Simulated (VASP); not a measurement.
# BN (I-4m2) in VASP: further runs

BN is run at these levels: r2SCAN; tasks: single point.

Program: VASP 6.6.1. These are calculated values, not measurements. Logs are shortened: lines on timing, memory, paths and dates and some standing lists are left out, and cuts for length are marked.

## 1. The cell of the first run

The structure is tetragonal, space group I-4m2 (No. 119). Conventional cell: a = 2.602 Å, b = 2.602 Å, c = 3.517 Å, α = 90.00°, β = 90.00°, γ = 90.00°. B (site symmetry -4m2) has 4 N at 1.57 Å within 2.1 Å. Within 2.1 Å of N (site symmetry -4m2) lie 4 B at 1.57 Å.

## 2. Single point, r2SCAN (strain +0.015 along x and y, -0.030 along z)

Contents of POSCAR:

```
BN
1.0
    0.0000000000      1.8401960150      1.7586109700
    1.8401960150      0.0000000000      1.7586109700
    1.8401960150      1.8401960150      0.0000000000
B N
1 1
Direct
    0.0000000000      0.0000000000      0.0000000000
    0.7500000000      0.7500000000      0.7500000000
```

Contents of INCAR.step1:

```
PREC = Accurate
ENCUT = 1460
ISMEAR = 0
SIGMA = 0.05
LREAL = F
LASPH = T
NELM = 120
NBANDS = 11
GGA = PE
ALGO = Normal
EDIFF = 1E-5
LWAVE = T
LCHARG = F
GGA_COMPAT = F
```

Contents of INCAR.step2:

```
PREC = Accurate
ENCUT = 1460
EDIFF = 1E-6
ISMEAR = 0
SIGMA = 0.05
LREAL = F
LASPH = T
NELM = 120
ALGO = Normal
ISIF = 2
LWAVE = F
LCHARG = F
METAGGA = R2SCAN
LMIXTAU = T
NBANDS = 11
ISTART = 1
GGA_COMPAT = F
```

Contents of KPOINTS:

```
regular mesh
0
Gamma
  12 12 12
```

Potentials or basis: VASP PAW PBE potentials, release 64 (B_h, N_h).

On the command line:

```
> cat potpaw_PBE.64/B_h/POTCAR potpaw_PBE.64/N_h/POTCAR > POTCAR
> cp INCAR.step1 INCAR
> mpirun -np 1 vasp_std > vasp.out
> cp INCAR.step2 INCAR
> mpirun -np 1 vasp_std > vasp.out
```

OUTCAR:

```text
PREC = Accurate
   ENCUT = 1460
   EDIFF = 1E-6
   ISMEAR = 0
   LREAL = F
   LASPH = T
   NELM = 120
   ISIF = 2
   METAGGA = R2SCAN
   ISTART = 1

 ion  position               nearest neighbor table
   1  0.000  0.000  0.000-
   2  0.750  0.750  0.750-

  LATTYP: Found a body centered tetragonal cell.
 ALAT       =     2.6024301618
 C/A-ratio  =     1.3515144389

  Lattice vectors:

 A1 = (   0.0000000000,  -1.8401960150,  -1.7586109700)
 A2 = (   0.0000000000,   1.8401960150,  -1.7586109700)
 A3 = (   1.8401960150,   0.0000000000,   1.7586109700)

Analysis of symmetry for initial positions (statically):
=====================================================================
 Subroutine PRICEL returns:
 Original cell was already a primitive cell.

 Routine SETGRP: Setting up the symmetry group for a
 body centered tetragonal supercell.

 Subroutine GETGRP returns: Found  8 space group operations
 (whereof  8 operations were pure point group operations)
 out of a pool of 16 trial point group operations.

The static configuration has the point symmetry D_2d.

Analysis of symmetry for dynamics (positions and initial velocities):
=====================================================================
 Subroutine PRICEL returns:
 Original cell was already a primitive cell.

 Routine SETGRP: Setting up the symmetry group for a
 body centered tetragonal supercell.

 Subroutine GETGRP returns: Found  8 space group operations
 (whereof  8 operations were pure point group operations)
 out of a pool of 16 trial point group operations.

The dynamic configuration has the point symmetry D_2d.

 Subroutine INISYM returns: Found  8 space group operations
 (whereof  8 operations are pure point group operations),
 and found     1 'primitive' translations

----------------------------------------------------------------------------------------

                                     Primitive cell

  volume of cell :      11.9104

  direct lattice vectors                    reciprocal lattice vectors
     0.000000000  1.840196015  1.758610970    -0.271710185  0.271710185  0.284315297
     1.840196015  0.000000000  1.758610970     0.271710185 -0.271710185  0.284315297
     1.840196015  1.840196015  0.000000000     0.271710185  0.271710185 -0.284315297

  length of vectors
     2.545394649  2.545394649  2.602430162     0.478004223  0.478004223  0.478004223
[... 86 lines left out ...]
   NFREE  =      0    steps in history (QN), initial steepest desc. (CG)
   ISIF   =      2    stress and relaxation
   ISYM   =      2    0-nonsym 1-usesym 2-fastsym
   POTIM  = 0.5000    time-step for ionic-motion
   TEBEG  =    0.0;   TEEND  =   0.0 temperature during run
   PSTRESS=    0.0 pullay stress
   NELECT =       8.0000    total number of electrons
   NUPDOWN=      -1.0000    fix difference up-down
   EMIN   =  10.00;   EMAX   =-10.00  energy-range for DOS
   EFERMI =   0.00;   METHOD = LEGACY
   ISMEAR =     0;   SIGMA  =   0.05  broadening in eV -4-tet -1-fermi 0-gaus
   EFERMI_NEDOS =   21; number of points for ismear=-14 and -15
   IALGO  =     38    algorithm
   IMIX   =      4    mixing-type and parameters
     AMIX     =   0.40;   BMIX     =  1.00
     AMIX_MAG =   1.60;   BMIX_MAG =  1.00
  volume/ion in A,a.u.               =       5.96        40.19
  Fermi-wavevector in a.u.,A,eV,Ry     =   1.433713  2.709324 27.967218  2.055533
  Thomas-Fermi vector in A             =   2.553201
   LORBIT       =      0    0 simple, 1 ext, 2 COOP (PROOUT), +10 PAW based schemes
   METAGGA = R2SCAN    functional components
   LHFCALC =     F    Hartree Fock is set to
   AEXX    =    0.0000 exact exchange contribution
   IVDW    =     0    specifies the selected vdW correction
   LEPSILON=     F    determine dielectric tensor
   LRPA    =     F    only Hartree local field effects (RPA)
 non-spin polarized calculation
 Gauss-broadening in eV      SIGMA  =   0.05
  energy-cutoff  :     1460.00
  volume of cell :       11.91
 maximum number of plane-waves:      1538
   NGX = 15   NGY = 15   NGZ = 17

 number of electron       8.0000000 magnetization

 Free energy of the ion-electron system (eV)
  ---------------------------------------------------
  ext. energy  EPLUGINS =         0.00000000
  ---------------------------------------------------
  free energy    TOTEN  =       -19.17017837 eV

  energy without entropy =      -19.17017837  energy(sigma->0) =      -19.17017837

 E-fermi :   9.3048     XC(G=0): -13.7128

 val. band max:        9.0900507835   @ k =   0.0000   0.0000   0.0000
 cond. band min:      13.2819413812   @ k =   0.5000   0.5000   0.0000
 fundamental gap:      4.1918905977
 Fermi energy:         9.3048118208

 k-point     1 :       0.0000    0.0000    0.0000
  band No.  band energies     occupation
      1     -12.3746      2.00000
      2       8.6701      2.00000
      3       8.6701      2.00000
      4       9.0901      2.00000
      5      18.1193      0.00000
      6      18.4457      0.00000
      7      18.4457      0.00000
      8      19.7152      0.00000
      9      34.7995      0.00000
     10      36.2419      0.00000
     11      37.7595      0.00000
[... 309 lines left out ...]
 k-point    24 :      -0.4167    0.1667    0.0000
  band No.  band energies     occupation
      1      -7.7493      2.00000
      2      -1.4063      2.00000
      3       4.9457      2.00000
      4       5.7927      2.00000
      5      18.2070      0.00000
      6      21.7265      0.00000
      7      22.0817      0.00000
      8      25.5391      0.00000
      9      30.7372      0.00000
     10      35.2509      0.00000
     11      36.8827      0.00000

 [... further k-points ...]

------------------------ aborting loop because EDIFF is reached ----------------------------------------

  FORCE on cell =-STRESS in cart. coord.  units (eV):
  Direction    XX          YY          ZZ          XY          YZ          ZX
  --------------------------------------------------------------------------------------
  -------------------------------------------------------------------------------------
  Total       -1.0735550     -1.0735550      0.9508587      0.0000000      0.0000000      0.0000000
  in kB     -144.4132209   -144.4132209    127.9082725      0.0000000      0.0000000      0.0000000
  external PRESSURE =     -53.6393897 kB  Pullay stress =       0.0000000 kB

 VOLUME and BASIS-vectors are now :
 -----------------------------------------------------------------------------
  energy-cutoff  :     1460.00
  volume of cell :       11.91
      direct lattice vectors                 reciprocal lattice vectors
     0.000000000  1.840196015  1.758610970    -0.271710185  0.271710185  0.284315297
     1.840196015  0.000000000  1.758610970     0.271710185 -0.271710185  0.284315297
     1.840196015  1.840196015  0.000000000     0.271710185  0.271710185 -0.284315297

 POSITION                                       TOTAL-FORCE (eV/Angst)
 -----------------------------------------------------------------------------------
      0.00000      0.00000      0.00000         0.000000      0.000000     -0.000000
      2.76029      2.76029      2.63792        -0.000000     -0.000000      0.000000
 -----------------------------------------------------------------------------------
    total drift:                                0.000000      0.000000     -0.000000

  FREE ENERGIE OF THE ION-ELECTRON SYSTEM (eV)
  ---------------------------------------------------
  free  energy   TOTEN  =       -19.1701783661 eV

  energy  without entropy=      -19.1701783661  energy(sigma->0) =      -19.17017837
```

OSZICAR.step1:

```text
N       E                     dE             d eps       ncg     rms          rms(c)
DAV:   1     0.305032883446E+02    0.30503E+02   -0.83517E+03  3586   0.160E+03
DAV:   2    -0.163725749155E+02   -0.46876E+02   -0.44526E+02  4882   0.222E+02
DAV:   3    -0.183581124354E+02   -0.19855E+01   -0.19780E+01  4333   0.391E+01
DAV:   4    -0.183656071720E+02   -0.74947E-02   -0.74941E-02  3898   0.277E+00
DAV:   5    -0.183656354632E+02   -0.28291E-04   -0.28291E-04  4219   0.177E-01    0.597E+00
DAV:   6    -0.175134548118E+02    0.85218E+00   -0.29523E+00  3682   0.953E+00    0.231E+00
DAV:   7    -0.174536766222E+02    0.59778E-01   -0.12214E-01  4095   0.290E+00    0.122E+00
DAV:   8    -0.174414857737E+02    0.12191E-01   -0.37648E-02  4008   0.139E+00    0.143E-01
DAV:   9    -0.174417492675E+02   -0.26349E-03   -0.23931E-03  3823   0.327E-01    0.708E-02
DAV:  10    -0.174418030723E+02   -0.53805E-04   -0.23041E-04  4073   0.130E-01    0.126E-02
DAV:  11    -0.174418093865E+02   -0.63143E-05   -0.21182E-05  4034   0.417E-02
   1 F= -.17441809E+02 E0= -.17441809E+02  d E =-.163548E-16
```

Run time: 79 s. Hardware: 1 thread of Intel Xeon 6975P-C (Granite Rapids), shared host; peak memory 0.24 GiB.

What came out:

- Free energy: -19.1702 eV
- Pressure: -5.4 GPa
- Band gap on the k mesh: 4.19 eV (least direct gap 9.03 eV)

Caveat: the cell differs from its parent crystal (strain +0.015 along x and y, -0.030 along z); the stress differs along the axes, from -14 to 13 GPa; the PAW data sets were made with another functional, which shifts forces and pressure a little. A k mesh can miss the band edges.

## 3. Single point, r2SCAN (strain +0.000 along x and y, +0.030 along z)

Contents of POSCAR:

```
BN
1.0
    0.0000000000      1.8130010000      1.8673910300
    1.8130010000      0.0000000000      1.8673910300
    1.8130010000      1.8130010000      0.0000000000
B N
1 1
Direct
    0.0000000000      0.0000000000      0.0000000000
    0.7500000000      0.7500000000      0.7500000000
```

Contents of INCAR.step1:

```
SYSTEM = BN
PREC = Accurate
ENCUT = 1460
ISMEAR = 0
SIGMA = 0.05
LREAL = .False.
LASPH = .True.
NELM = 120
NBANDS = 11
GGA = PE
ALGO = Normal
EDIFF = 1E-5
LWAVE = .True.
LCHARG = .False.
GGA_COMPAT = .False.
```

Contents of INCAR.step2:

```
SYSTEM = BN
PREC = Accurate
ENCUT = 1460
EDIFF = 1E-6
ISMEAR = 0
SIGMA = 0.05
LREAL = .False.
LASPH = .True.
NELM = 120
ALGO = Normal
ISIF = 2
LWAVE = .False.
LCHARG = .False.
METAGGA = R2SCAN
LMIXTAU = .True.
NBANDS = 11
ISTART = 1
GGA_COMPAT = .False.
```

Contents of KPOINTS:

```
Automatic mesh
0
Gamma
  12 12 12
  0 0 0
```

Potentials or basis: VASP PAW PBE potentials, release 64 (B_h, N_h).

On the command line:

```
> cat potpaw_PBE.64/B_h/POTCAR potpaw_PBE.64/N_h/POTCAR > POTCAR
> cp INCAR.step1 INCAR
> mpirun -np 1 vasp_std > vasp.out
> cp INCAR.step2 INCAR
> mpirun -np 1 vasp_std > vasp.out
```

It took 1.9 min on 1 thread of Intel Xeon Platinum 8488C (Sapphire Rapids), shared host; peak memory 0.24 GiB.

The run converged. Its results:

```yaml
Free_energy: -19.1631 eV
Pressure: -16.0 GPa
Band_gap_on_the_k_mesh: 4.68 eV (least direct gap 9.19 eV)
```

Stress tensor (GPa, compression positive):
```
 -9.60   0.00   0.00
  0.00  -9.60   0.00
  0.00   0.00 -28.75
```

Levels at points of the mesh, in eV from the valence-band top:
```tsv
k point	band 1	band 2	band 3	band 4	band 5	band 6	band 7	band 8
(0.00, 0.00, 0.00)	-20.94	-0.30	0.00	0.00	9.19	9.19	9.40	10.29
(0.50, 0.00, 0.00)	-16.83	-10.82	-2.27	-1.80	9.91	11.25	11.33	15.89
(0.50, 0.50, 0.00)	-15.69	-9.44	-4.73	-4.73	5.19	9.95	18.50	18.50
(0.50, 0.00, 0.50)	-15.36	-9.02	-5.13	-5.12	4.68	9.25	18.33	18.78
```

Caveat: the cell differs from its parent crystal (strain +0.000 along x and y, +0.030 along z); the stress differs along the axes, from -29 to -10 GPa; the PAW data sets were made with another functional, which shifts forces and pressure a little. A k mesh can miss the band edges.

(Part 1 of 2 ends here.)
